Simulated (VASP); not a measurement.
# Nb (Im-3m) in VASP: single point with PBE

Aim: the single point of Nb with PBE.

Program: VASP 6.6.1. These are calculated values, not measurements. Logs are shortened: lines on timing, memory, paths and dates and some standing lists are left out, and cuts for length are marked.

## (1) The cell of the first run

The structure is cubic, space group Im-3m (No. 229). The conventional cell has a = 3.311 Å, b = 3.311 Å, c = 3.311 Å, α = 90.00°, β = 90.00°, γ = 90.00°. Nb (site symmetry m-3m) has 14 Nb at 2.87 to 3.31 Å within 3.8 Å.

## (2) Single point, PBE

INCAR

```
SYSTEM = Nb
PREC     = Accurate       ! precision mode
ENCUT    = 500            ! plane-wave cutoff, eV
EDIFF    = 1E-6           ! SCF threshold, eV
ISMEAR   = 0              ! smearing method
SIGMA    = 0.1            ! smearing width, eV
LREAL    = .FALSE.        ! projectors in reciprocal space
LASPH    = .TRUE.         ! aspherical terms in the spheres
NELM     = 120            ! most SCF steps
ALGO     = Normal         ! electronic algorithm
ISIF     = 2              ! what is computed and relaxed
LWAVE    = .FALSE.        ! write WAVECAR
LCHARG   = .FALSE.        ! write CHGCAR
GGA      = PE             ! functional
NBANDS   = 12             ! bands
GGA_COMPAT= .FALSE.
```

KPOINTS

```
regular mesh
0
G
  18 18 18
  0 0 0
```

POSCAR

```
Nb
1.0
   -1.6555242683      1.6555242683      1.6555242683
    1.6555242683     -1.6555242683      1.6555242683
    1.6555242683      1.6555242683     -1.6555242683
Nb
1
Direct
    0.0000000000      0.0000000000      0.0000000000
```

Potentials or basis: VASP PAW PBE potentials, release 64 (Nb_sv).

Command:

```
cat potpaw_PBE.64/Nb_sv/POTCAR > POTCAR
mpirun -np 1 vasp_std > vasp.out
```

OUTCAR:

```text
SYSTEM = Nb
   PREC = Accurate
   ENCUT = 500
   EDIFF = 1E-6
   ISMEAR = 0
   LREAL = .FALSE.
   LASPH = .TRUE.
   NELM = 120
   ISIF = 2
   GGA = PE

 ion  position               nearest neighbor table
   1  0.000  0.000  0.000-

  LATTYP: Found a body centered cubic cell.
 ALAT       =     3.3110485366

  Lattice vectors:

 A1 = (  -1.6555242683,   1.6555242683,   1.6555242683)
 A2 = (   1.6555242683,  -1.6555242683,   1.6555242683)
 A3 = (   1.6555242683,   1.6555242683,  -1.6555242683)

Analysis of symmetry for initial positions (statically):
=====================================================================
 Subroutine PRICEL returns:
 Original cell was already a primitive cell.

 Routine SETGRP: Setting up the symmetry group for a
 body centered cubic supercell.

 Subroutine GETGRP returns: Found 48 space group operations
 (whereof 48 operations were pure point group operations)
 out of a pool of 48 trial point group operations.

The static configuration has the point symmetry O_h .

Analysis of symmetry for dynamics (positions and initial velocities):
=====================================================================
 Subroutine PRICEL returns:
 Original cell was already a primitive cell.

 Routine SETGRP: Setting up the symmetry group for a
 body centered cubic supercell.

 Subroutine GETGRP returns: Found 48 space group operations
 (whereof 48 operations were pure point group operations)
 out of a pool of 48 trial point group operations.

The dynamic configuration has the point symmetry O_h .

 Subroutine INISYM returns: Found 48 space group operations
 (whereof 48 operations are pure point group operations),
 and found     1 'primitive' translations

----------------------------------------------------------------------------------------

                                     Primitive cell

  volume of cell :      18.1496

  direct lattice vectors                    reciprocal lattice vectors
    -1.655524268  1.655524268  1.655524268     0.000000000  0.302019130  0.302019130
     1.655524268 -1.655524268  1.655524268     0.302019130  0.000000000  0.302019130
     1.655524268  1.655524268 -1.655524268     0.302019130  0.302019130  0.000000000

  length of vectors
     2.867452146  2.867452146  2.867452146     0.427119550  0.427119550  0.427119550

  position of ions in fractional coordinates (direct lattice)
     0.000000000  0.000000000  0.000000000

  ion indices of the primitive-cell ions
   primitive index   ion index
                 1           1

----------------------------------------------------------------------------------------

 KPOINTS: regular mesh

Automatic generation of k-mesh.
 Grid dimensions read from file:
 generate k-points for:   18   18   18

 Generating k-lattice:

  Cartesian coordinates                     Fractional coordinates (reciprocal lattice)
     0.000000000  0.016778841  0.016778841     0.055555556  0.000000000  0.000000000
     0.016778841  0.000000000  0.016778841     0.000000000  0.055555556  0.000000000
     0.016778841  0.016778841  0.000000000     0.000000000  0.000000000  0.055555556

  Length of vectors
     0.023728864  0.023728864  0.023728864

  Shift w.r.t. Gamma in fractional coordinates (k-lattice)
     0.000000000  0.000000000  0.000000000

 Subroutine IBZKPT returns following result:
 ===========================================

 Found    195 irreducible k-points:

 Following reciprocal coordinates:
            Coordinates               Weight
  0.000000  0.000000  0.000000      1.000000
  0.055556  0.000000  0.000000     12.000000
  0.111111  0.000000  0.000000     12.000000
  0.166667  0.000000  0.000000     12.000000
  0.222222  0.000000  0.000000     12.000000
  0.277778  0.000000  0.000000     12.000000
[... 16 lines left out ...]
  0.333333  0.111111 -0.000000     48.000000
  0.388889  0.111111 -0.000000     48.000000
 [... further k-points ...]
   k-points           NKPTS =    195   k-points in BZ     NKDIM =    195   number of bands    NBANDS=     12
   number of dos      NEDOS =    301   number of ions     NIONS =      1
   total plane-waves  NPLWV =  13824
   dimension x,y,z NGX =    24 NGY =   24 NGZ =   24
   dimension x,y,z NGXF=    48 NGYF=   48 NGZF=   48
   ions per type =               1
   NGX,Y,Z   is equivalent  to a cutoff of  13.91, 13.91, 13.91 a.u.
   NGXF,Y,Z  is equivalent  to a cutoff of  27.83, 27.83, 27.83 a.u.
 SYSTEM =  Nb
   PREC   = accura    normal or accurate (medium, high low for compatibility)
   ISTART =      0    job   : 0-new  1-cont  2-samecut
   ICHARG =      2    charge: 1-file 2-atom 10-const
   ISPIN  =      1    spin polarized calculation?
   LNONCOLLINEAR =      F non collinear calculations
   LSORBIT =      F    spin-orbit coupling
   LASPH  =      T    aspherical Exc in radial PAW
   ENCUT  =  500.0 eV  36.75 Ry    6.06 a.u.   5.23  5.23  5.23*2*pi/ulx,y,z
   NELM   =    120;   NELMIN=  2; NELMDL= -5     # of ELM steps
   EDIFF  = 0.1E-05   stopping-criterion for ELM
   LREAL  =      F    real-space projection
   EDIFFG = 0.1E-04   stopping-criterion for IOM
   NSW    =      0    number of steps for IOM
   IBRION =     -1    ionic relax: 0-MD 1-quasi-New 2-CG
   NFREE  =      0    steps in history (QN), initial steepest desc. (CG)
   ISIF   =      2    stress and relaxation
   ISYM   =      2    0-nonsym 1-usesym 2-fastsym
   POTIM  = 0.5000    time-step for ionic-motion
   TEBEG  =    0.0;   TEEND  =   0.0 temperature during run
   PSTRESS=    0.0 pullay stress
   NELECT =      13.0000    total number of electrons
   NUPDOWN=      -1.0000    fix difference up-down
   EMIN   =  10.00;   EMAX   =-10.00  energy-range for DOS
   EFERMI =   0.00;   METHOD = LEGACY
   ISMEAR =     0;   SIGMA  =   0.10  broadening in eV -4-tet -1-fermi 0-gaus
   EFERMI_NEDOS =   21; number of points for ismear=-14 and -15
   IALGO  =     38    algorithm
   IMIX   =      4    mixing-type and parameters
     AMIX     =   0.40;   BMIX     =  1.00
     AMIX_MAG =   1.60;   BMIX_MAG =  1.00
  volume/ion in A,a.u.               =      18.15       122.48
  Fermi-wavevector in a.u.,A,eV,Ry     =   1.464762  2.767999 29.191677  2.145528
  Thomas-Fermi vector in A             =   2.580699
   LORBIT       =      0    0 simple, 1 ext, 2 COOP (PROOUT), +10 PAW based schemes
   GGA     = PE    functional components
   LHFCALC =     F    Hartree Fock is set to
   AEXX    =    0.0000 exact exchange contribution
   IVDW    =     0    specifies the selected vdW correction
   LEPSILON=     F    determine dielectric tensor
   LRPA    =     F    only Hartree local field effects (RPA)
 non-spin polarized calculation
 Gauss-broadening in eV      SIGMA  =   0.10
  energy-cutoff  :      500.00
  volume of cell :       18.15
 maximum number of plane-waves:       473
 NGX is ok and might be reduce to    24

 number of electron      13.0000000 magnetization

 Free energy of the ion-electron system (eV)
  ---------------------------------------------------
  ext. energy  EPLUGINS =         0.00000000
  ---------------------------------------------------
  free energy    TOTEN  =       -10.21969956 eV

  energy without entropy =      -10.21130930  energy(sigma->0) =      -10.21550443

 E-fermi :  11.0533     XC(G=0): -12.4613

 val. band max:       11.0471557389   @ k =   0.3333   0.2222  -0.0000
 cond. band min:      11.0595808046   @ k =   0.2778   0.0556   0.0000
 fundamental gap:      0.0124250657
 Fermi energy:        11.0533219426

 k-point     1 :       0.0000    0.0000    0.0000
  band No.  band energies     occupation
      1     -43.3085      2.00000
      2     -18.6217      2.00000
      3     -18.6217      2.00000
      4     -18.6217      2.00000
      5       5.1413      2.00000
      6      11.4398      0.00000
      7      11.4398      0.00000
      8      11.4398      0.00000
      9      14.3241      0.00000
     10      14.3241      0.00000
     11      25.2716      0.00000
     12      25.2716      0.00000

 k-point     2 :       0.0556    0.0000    0.0000
  band No.  band energies     occupation
      1     -43.3015      2.00000
      2     -18.6648      2.00000
      3     -18.6348      2.00000
      4     -18.6220      2.00000
      5       5.2685      2.00000
      6      11.3615      0.00001
      7      11.4220      0.00000
      8      11.5607      0.00000
      9      14.2018      0.00000
     10      14.3243      0.00000
     11      25.3765      0.00000
     12      25.4915      0.00000

 k-point     3 :       0.1111    0.0000    0.0000
  band No.  band energies     occupation
      1     -43.2812      2.00000
      2     -18.7876      2.00000
      3     -18.6723      2.00000
      4     -18.6230      2.00000
      5       5.6330      2.00000
      6      11.1450      0.19457
      7      11.3459      0.00004
      8      11.9187      0.00000
      9      13.9393      0.00000
     10      14.3310      0.00000
     11      25.6340      0.00000
     12      26.1290      0.00000
[... 286 lines left out ...]
 k-point    23 :       0.3333    0.1111   -0.0000
  band No.  band energies     occupation
      1     -43.0904      2.00000
      2     -19.7720      2.00000
      3     -19.0339      2.00000
      4     -18.6889      2.00000
      5       7.8487      2.00000
      6       9.6886      2.00000
      7      11.5791      0.00000
      8      14.0927      0.00000
      9      15.0855      0.00000
     10      16.9148      0.00000
     11      23.5754      0.00000
     12      24.3597      0.00000

 k-point    24 :       0.3889    0.1111   -0.0000
  band No.  band energies     occupation
      1     -43.0706      2.00000
      2     -19.8634      2.00000
      3     -19.0776      2.00000
      4     -18.6909      2.00000
      5       7.7636      2.00000
      6       9.5677      2.00000
      7      12.1609      0.00000
      8      14.2084      0.00000
      9      15.2763      0.00000
     10      17.7380      0.00000
     11      22.8860      0.00000
     12      23.5917      0.00000

 [... further k-points ...]

------------------------ aborting loop because EDIFF is reached ----------------------------------------

  FORCE on cell =-STRESS in cart. coord.  units (eV):
  Direction    XX          YY          ZZ          XY          YZ          ZX
  --------------------------------------------------------------------------------------
  -------------------------------------------------------------------------------------
  Total       -0.0403654     -0.0403654     -0.0403654     -0.0000000     -0.0000000     -0.0000000
  in kB       -3.5633053     -3.5633053     -3.5633053     -0.0000000     -0.0000000     -0.0000000
  external PRESSURE =      -3.5633053 kB  Pullay stress =       0.0000000 kB

 VOLUME and BASIS-vectors are now :
 -----------------------------------------------------------------------------
  energy-cutoff  :      500.00
  volume of cell :       18.15
      direct lattice vectors                 reciprocal lattice vectors
    -1.655524268  1.655524268  1.655524268     0.000000000  0.302019130  0.302019130
     1.655524268 -1.655524268  1.655524268     0.302019130  0.000000000  0.302019130
     1.655524268  1.655524268 -1.655524268     0.302019130  0.302019130  0.000000000

 POSITION                                       TOTAL-FORCE (eV/Angst)
 -----------------------------------------------------------------------------------
      0.00000      0.00000      0.00000        -0.000000      0.000000      0.000000
 -----------------------------------------------------------------------------------
    total drift:                                0.000000      0.000000     -0.000000

  FREE ENERGIE OF THE ION-ELECTRON SYSTEM (eV)
  ---------------------------------------------------
  free  energy   TOTEN  =       -10.2196995603 eV

  energy  without entropy=      -10.2113093023  energy(sigma->0) =      -10.21550443
```

Run time: 28 s. Hardware: 1 thread of Intel Xeon 8481C, shared host; peak memory 0.17 GiB.

Results:

```yaml
Free_energy: -10.2197 eV
Pressure: -0.4 GPa
Band_gap_on_the_k_mesh: zero (an odd number of electrons rules out a gap without spin polarisation)
```
